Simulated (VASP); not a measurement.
# GaSb in VASP: further runs

GaSb is run at these levels: PBEsol+D3(BJ); tasks: single point.

Everything below comes from runs of VASP 6.6.1. Logs are shortened: lines on timing, memory, paths and dates and some standing lists are left out, and cuts for length are marked.

## (1) The cell of the first run

The structure is orthorhombic, space group Immm (No. 71). Conventional cell: a = 3.112 Å, b = 5.350 Å, c = 5.787 Å, α = 90.00°, β = 90.00°, γ = 90.00°. Ga (site symmetry mmm) has 6 Sb at 2.89 to 3.09 Å and 2 Ga at 3.11 Å within 3.8 Å. Within 3.8 Å of Sb (site symmetry mmm) lie 6 Ga at 2.89 to 3.09 Å and 2 Sb at 3.11 Å.

## (2) Single point, PBEsol+D3(BJ)

INCAR

```
PREC = Accurate
ENCUT = 520
EDIFF = 1E-6
ISMEAR = 0
SIGMA = 0.05
LREAL = F
LASPH = T
NELM = 60
ALGO = Normal
ISIF = 2
LWAVE = F
LCHARG = T
GGA = PS
IVDW = 12
LELF = T
LVHAR = T
NBANDS = 16
```

KPOINTS

```
Automatic mesh
0
Gamma
  8 8 8
```

POSCAR

```
GaSb
1.0
   -1.5559000000      2.6750000000      2.8933100000
    1.5559000000     -2.6750000000      2.8933100000
    1.5559000000      2.6750000000     -2.8933100000
Ga Sb
1 1
Direct
    0.0000000000      0.0000000000      0.0000000000
    0.5000000000      0.5000000000      0.0000000000
```

Potentials or basis: VASP PAW PBE potentials, release 64 (Ga_d, Sb).

Command:

```sh
$ cat potpaw_PBE.64/Ga_d/POTCAR potpaw_PBE.64/Sb/POTCAR > POTCAR
$ mpirun -np 1 vasp_std > vasp.out
```

OUTCAR:

```text
PREC = Accurate
   ENCUT = 520
   EDIFF = 1E-6
   ISMEAR = 0
   LREAL = F
   LASPH = T
   NELM = 60
   ISIF = 2
   GGA = PS
   IVDW = 12
 IVDW          = 12

 ion  position               nearest neighbor table
   1  0.000  0.000  0.000-   2 2.89   2 2.89   2 3.09   2 3.09   2 3.09   2 3.09
   2  0.500  0.500  0.000-   1 2.89   1 2.89   1 3.09   1 3.09   1 3.09   1 3.09

  LATTYP: Found a body centered orthorhombic cell.
 ALAT       =     3.1118000000
 B/A-ratio  =     1.7192621634
 C/A-ratio  =     1.8595732374

  Lattice vectors:

 A1 = (  -1.5559000000,   2.6750000000,   2.8933100000)
 A2 = (   1.5559000000,  -2.6750000000,   2.8933100000)
 A3 = (   1.5559000000,   2.6750000000,  -2.8933100000)

Analysis of symmetry for initial positions (statically):
=====================================================================
 Subroutine PRICEL returns:
 Original cell was already a primitive cell.

 Routine SETGRP: Setting up the symmetry group for a
 body centered orthorhombic supercell.

 Subroutine GETGRP returns: Found  8 space group operations
 (whereof  8 operations were pure point group operations)
 out of a pool of  8 trial point group operations.

The static configuration has the point symmetry D_2h.

Analysis of symmetry for dynamics (positions and initial velocities):
=====================================================================
 Subroutine PRICEL returns:
 Original cell was already a primitive cell.

 Routine SETGRP: Setting up the symmetry group for a
 body centered orthorhombic supercell.

 Subroutine GETGRP returns: Found  8 space group operations
 (whereof  8 operations were pure point group operations)
 out of a pool of  8 trial point group operations.

The dynamic configuration has the point symmetry D_2h.

 Subroutine INISYM returns: Found  8 space group operations
 (whereof  8 operations are pure point group operations),
 and found     1 'primitive' translations

----------------------------------------------------------------------------------------

                                     Primitive cell

  volume of cell :      48.1682

  direct lattice vectors                    reciprocal lattice vectors
    -1.555900000  2.675000000  2.893310000     0.000000000  0.186915888  0.172812454
     1.555900000 -2.675000000  2.893310000     0.321357414  0.000000000  0.172812454
     1.555900000  2.675000000 -2.893310000     0.321357414  0.186915888  0.000000000

  length of vectors
     4.236471712  4.236471712  4.236471712     0.254561767  0.364876324  0.371763549

  position of ions in fractional coordinates (direct lattice)
     0.000000000  0.000000000  0.000000000
     0.500000000  0.500000000  0.000000000

  ion indices of the primitive-cell ions
   primitive index   ion index
                 1           1
                 2           2

----------------------------------------------------------------------------------------

 KPOINTS: Automatic mesh

Automatic generation of k-mesh.
 Grid dimensions read from file:
 generate k-points for:    8    8    8

 Generating k-lattice:

  Cartesian coordinates                     Fractional coordinates (reciprocal lattice)
     0.000000000  0.023364486  0.021601557     0.125000000 -0.000000000  0.000000000
     0.040169677  0.000000000  0.021601557    -0.000000000  0.125000000  0.000000000
     0.040169677  0.023364486  0.000000000     0.000000000  0.000000000  0.125000000

  Length of vectors
     0.031820221  0.045609540  0.046470444

  Shift w.r.t. Gamma in fractional coordinates (k-lattice)
     0.000000000  0.000000000  0.000000000

 Subroutine IBZKPT returns following result:
 ===========================================

 Found     95 irreducible k-points:

 Following reciprocal coordinates:
            Coordinates               Weight
  0.000000  0.000000  0.000000      1.000000
  0.125000  0.000000 -0.000000      4.000000
  0.250000  0.000000 -0.000000      4.000000
  0.375000  0.000000 -0.000000      4.000000
  0.500000  0.000000 -0.000000      2.000000
  0.000000  0.125000 -0.000000      4.000000
[... 16 lines left out ...]
  0.125000  0.375000 -0.000000      8.000000
  0.250000  0.375000 -0.000000      8.000000
 [... further k-points ...]
   k-points           NKPTS =     95   k-points in BZ     NKDIM =     95   number of bands    NBANDS=     16
   number of dos      NEDOS =    301   number of ions     NIONS =      2
   total plane-waves  NPLWV =  32768
   dimension x,y,z NGX =    32 NGY =   32 NGZ =   32
   dimension x,y,z NGXF=    64 NGYF=   64 NGZF=   64
   ions per type =               1   1
   NGX,Y,Z   is equivalent  to a cutoff of  12.56, 12.56, 12.56 a.u.
   NGXF,Y,Z  is equivalent  to a cutoff of  25.11, 25.11, 25.11 a.u.
 SYSTEM =  unknown system
   PREC   = accura    normal or accurate (medium, high low for compatibility)
   ISTART =      0    job   : 0-new  1-cont  2-samecut
   ICHARG =      2    charge: 1-file 2-atom 10-const
   ISPIN  =      1    spin polarized calculation?
   LNONCOLLINEAR =      F non collinear calculations
   LSORBIT =      F    spin-orbit coupling
   LASPH  =      T    aspherical Exc in radial PAW
   ENCUT  =  520.0 eV  38.22 Ry    6.18 a.u.   7.88  7.88  7.88*2*pi/ulx,y,z
   NELM   =     60;   NELMIN=  2; NELMDL= -5     # of ELM steps
   EDIFF  = 0.1E-05   stopping-criterion for ELM
   LREAL  =      F    real-space projection
   EDIFFG = 0.1E-04   stopping-criterion for IOM
   NSW    =      0    number of steps for IOM
   IBRION =     -1    ionic relax: 0-MD 1-quasi-New 2-CG
   NFREE  =      0    steps in history (QN), initial steepest desc. (CG)
   ISIF   =      2    stress and relaxation
   ISYM   =      2    0-nonsym 1-usesym 2-fastsym
   POTIM  = 0.5000    time-step for ionic-motion
   TEBEG  =    0.0;   TEEND  =   0.0 temperature during run
   PSTRESS=    0.0 pullay stress
   NELECT =      18.0000    total number of electrons
   NUPDOWN=      -1.0000    fix difference up-down
   EMIN   =  10.00;   EMAX   =-10.00  energy-range for DOS
   EFERMI =   0.00;   METHOD = LEGACY
   ISMEAR =     0;   SIGMA  =   0.05  broadening in eV -4-tet -1-fermi 0-gaus
   EFERMI_NEDOS =   21; number of points for ismear=-14 and -15
   IALGO  =     38    algorithm
   IMIX   =      4    mixing-type and parameters
     AMIX     =   0.40;   BMIX     =  1.00
     AMIX_MAG =   1.60;   BMIX_MAG =  1.00
  volume/ion in A,a.u.               =      24.08       162.53
  Fermi-wavevector in a.u.,A,eV,Ry     =   1.179177  2.228321 18.918323  1.390457
  Thomas-Fermi vector in A             =   2.315492
   LORBIT       =      0    0 simple, 1 ext, 2 COOP (PROOUT), +10 PAW based schemes
   GGA     = PS    functional components
   LHFCALC =     F    Hartree Fock is set to
   AEXX    =    0.0000 exact exchange contribution
   IVDW    =    12    specifies the selected vdW correction
   LEPSILON=     F    determine dielectric tensor
   LRPA    =     F    only Hartree local field effects (RPA)
 non-spin polarized calculation
 Gauss-broadening in eV      SIGMA  =   0.05
  energy-cutoff  :      520.00
  volume of cell :       48.17
 maximum number of plane-waves:      1318
   NGX = 15   NGY = 15   NGZ = 15

 number of electron      17.9999989 magnetization

 Free energy of the ion-electron system (eV)
  ---------------------------------------------------
  ext. energy  EPLUGINS =         0.00000000
  ---------------------------------------------------
  free energy    TOTEN  =        -7.85040948 eV

  energy without entropy =       -7.84875625  energy(sigma->0) =       -7.84958287

 E-fermi :   6.3343     XC(G=0): -10.3760

 val. band max:        6.3103116616   @ k =   0.3750   0.1250   0.1250
 cond. band min:       6.3434182465   @ k =  -0.2500  -0.2500   0.1250
 fundamental gap:      0.0331065849
 Fermi energy:         6.3342729003

 k-point     1 :       0.0000    0.0000    0.0000
  band No.  band energies     occupation
      1      -8.4600      2.00000
      2      -8.3699      2.00000
      3      -8.3670      2.00000
      4      -8.3456      2.00000
      5      -8.3178      2.00000
      6      -5.5467      2.00000
[... 8 lines left out ...]
     15      15.5501      0.00000
     16      16.7713      0.00000

 k-point     2 :       0.1250    0.0000   -0.0000
  band No.  band energies     occupation
      1      -8.4592      2.00000
      2      -8.3727      2.00000
      3      -8.3652      2.00000
      4      -8.3455      2.00000
      5      -8.3175      2.00000
      6      -5.4147      2.00000
[... 8 lines left out ...]
     15      16.1762      0.00000
     16      16.9233      0.00000

 k-point     3 :       0.2500    0.0000   -0.0000
  band No.  band energies     occupation
      1      -8.4574      2.00000
      2      -8.3795      2.00000
      3      -8.3609      2.00000
      4      -8.3454      2.00000
      5      -8.3167      2.00000
      6      -5.0340      2.00000
[... 8 lines left out ...]
     15      15.7349      0.00000
     16      16.7659      0.00000

 k-point     4 :       0.3750    0.0000   -0.0000
  band No.  band energies     occupation
      1      -8.4560      2.00000
      2      -8.3862      2.00000
      3      -8.3567      2.00000
      4      -8.3454      2.00000
      5      -8.3157      2.00000
      6      -4.4890      2.00000
[... 8 lines left out ...]
     15      15.5584      0.00000
     16      16.2975      0.00000
[... 324 lines left out ...]
 k-point    22 :       0.0000    0.3750   -0.0000
  band No.  band energies     occupation
      1      -8.4120      2.00000
      2      -8.3794      2.00000
      3      -8.3731      2.00000
      4      -8.3460      2.00000
      5      -8.3239      2.00000
      6      -2.9048      2.00000
[... 8 lines left out ...]
     15      14.0234      0.00000
     16      18.4885      0.00000

 k-point    23 :       0.1250    0.3750   -0.0000
  band No.  band energies     occupation
      1      -8.4129      2.00000
      2      -8.3823      2.00000
      3      -8.3734      2.00000
      4      -8.3441      2.00000
      5      -8.3228      2.00000
      6      -2.4954      2.00000
[... 8 lines left out ...]
     15      16.1503      0.00000
     16      16.5298      0.00000

 k-point    24 :       0.2500    0.3750   -0.0000
  band No.  band energies     occupation
      1      -8.4153      2.00000
      2      -8.3829      2.00000
      3      -8.3729      2.00000
      4      -8.3431      2.00000
      5      -8.3227      2.00000
      6      -2.0535      2.00000
[... 8 lines left out ...]
     15      15.6132      0.00000
     16      16.6498      0.00000

 [... further k-points ...]

------------------------ aborting loop because EDIFF is reached ----------------------------------------

 Edisp (eV)   -0.76232

 E8    (eV) :    -0.5245

  FORCE on cell =-STRESS in cart. coord.  units (eV):
  Direction    XX          YY          ZZ          XY          YZ          ZX
  --------------------------------------------------------------------------------------
  -------------------------------------------------------------------------------------
  Total      -1.01756    -1.97448    -2.34862     0.00000     0.00000     0.00000
  in kB     -33.84614   -65.67553   -78.12028     0.00000     0.00000     0.00000
  external pressure =      -59.21 kB  Pullay stress =        0.00 kB

 VOLUME and BASIS-vectors are now :
 -----------------------------------------------------------------------------
  energy-cutoff  :      520.00
  volume of cell :       48.17
      direct lattice vectors                 reciprocal lattice vectors
    -1.555900000  2.675000000  2.893310000     0.000000000  0.186915888  0.172812454
     1.555900000 -2.675000000  2.893310000     0.321357414  0.000000000  0.172812454
     1.555900000  2.675000000 -2.893310000     0.321357414  0.186915888  0.000000000

 POSITION                                       TOTAL-FORCE (eV/Angst)
 -----------------------------------------------------------------------------------
      0.00000      0.00000      0.00000         0.000000      0.000000      0.000000
      0.00000      0.00000      2.89331        -0.000000     -0.000000     -0.000000
 -----------------------------------------------------------------------------------
    total drift:                               -0.000000     -0.000000      0.000000

  FREE ENERGIE OF THE ION-ELECTRON SYSTEM (eV)
  ---------------------------------------------------
  free  energy   TOTEN  =        -8.6127273934 eV

  energy  without entropy=       -8.6110741696  energy(sigma->0) =       -8.61190078
```

Wall time 21 s (1 thread of Intel Xeon 6975P-C (Granite Rapids), shared host); peak memory 0.23 GiB.

Results:

```yaml
Free_energy: -8.6127 eV
Pressure: -5.9 GPa
Band_gap_on_the_k_mesh: zero (band 9 reaches 8.28 eV, above the bottom of band 10 at 4.02 eV)
Dispersion_energy_per_atom: -0.381 eV
```

Caveat: the PAW data sets were made with another functional, which shifts forces and pressure a little; spin-orbit coupling is left out, which moves the levels of the heavy elements; pairwise dispersion overbinds metals, which lowers pressure and volume.

## (3) Single point, PBEsol+D3(BJ)

INCAR

```
  PREC = Accurate
  ENCUT = 520
  EDIFF = 1E-6
  ISMEAR = 0
  SIGMA = 0.05
  LREAL = False
  LASPH = True
  NELM = 80
  ALGO = Normal
  ISIF = 2
  LWAVE = False
  LCHARG = False
  GGA = PS
  IVDW = 12
  NBANDS = 16
```

KPOINTS is that of step 2.

POSCAR

```
GaSb
1.0
   -1.5976623250      2.6649694250      2.8849167500
    1.5542626750     -2.7083690750      2.9017032500
    1.5575373250      2.6850305750     -2.9250417500
Ga Sb
1 1
Direct
    0.0000000000      0.0000000000      0.0000000000
    0.5000000000      0.5000000000      0.0000000000
```

Potentials or basis: VASP PAW PBE potentials, release 64 (Ga_d, Sb).

Command:

```sh
$ cat potpaw_PBE.64/Ga_d/POTCAR potpaw_PBE.64/Sb/POTCAR > POTCAR
$ mpirun -np 1 vasp_std > vasp.out
```

It took 47 s on 1 thread of Intel Xeon 6975P-C (Granite Rapids), shared host; peak memory 0.34 GiB.

The run converged. Its results:

```yaml
Free_energy: -8.6110 eV
Pressure: -5.9 GPa
Band_gap_on_the_k_mesh: zero (band 9 reaches 8.31 eV, above the bottom of band 10 at 4.01 eV)
Dispersion_energy_per_atom: -0.381 eV
```

Stress tensor (GPa, compression positive):
```
-3.30  0.16  0.24
 0.16 -6.94  0.47
 0.24  0.47 -7.37
```

Levels at points of the mesh, in eV from the Fermi level:
```
           k point  band 6  band 7  band 8  band 9  band 10  band 11  band 12  band 13
(0.00, 0.00, 0.00)  -11.89   -3.15   -2.10   -1.62     3.41     5.43     6.20     7.59
(0.50, 0.00, 0.00)  -10.45   -7.94   -0.21    1.43     1.99     2.53     4.86     7.07
(0.00, 0.50, 0.00)   -7.94   -5.89   -1.99   -0.45    -0.25     1.11     2.80     3.61
(0.50, 0.50, 0.00)   -8.01   -4.98   -2.86   -2.01    -1.53     3.39     4.09     6.36
(0.00, 0.00, 0.50)   -7.88   -4.94   -3.01   -2.02    -1.71     3.30     3.73     6.72
(0.50, 0.00, 0.50)   -8.02   -6.00   -1.90   -0.38    -0.13     1.23     3.04     3.90
(0.00, 0.50, 0.50)  -10.52   -8.00   -0.06    1.62     2.22     2.72     4.90     7.09
(0.50, 0.50, 0.50)   -9.45   -5.87   -5.04   -4.73     3.36     7.18     9.63    10.21
```

Caveat: the PAW data sets were made with another functional, which shifts forces and pressure a little; spin-orbit coupling is left out, which moves the levels of the heavy elements; pairwise dispersion overbinds metals, which lowers pressure and volume.

(Part 1 of 2 ends here.)
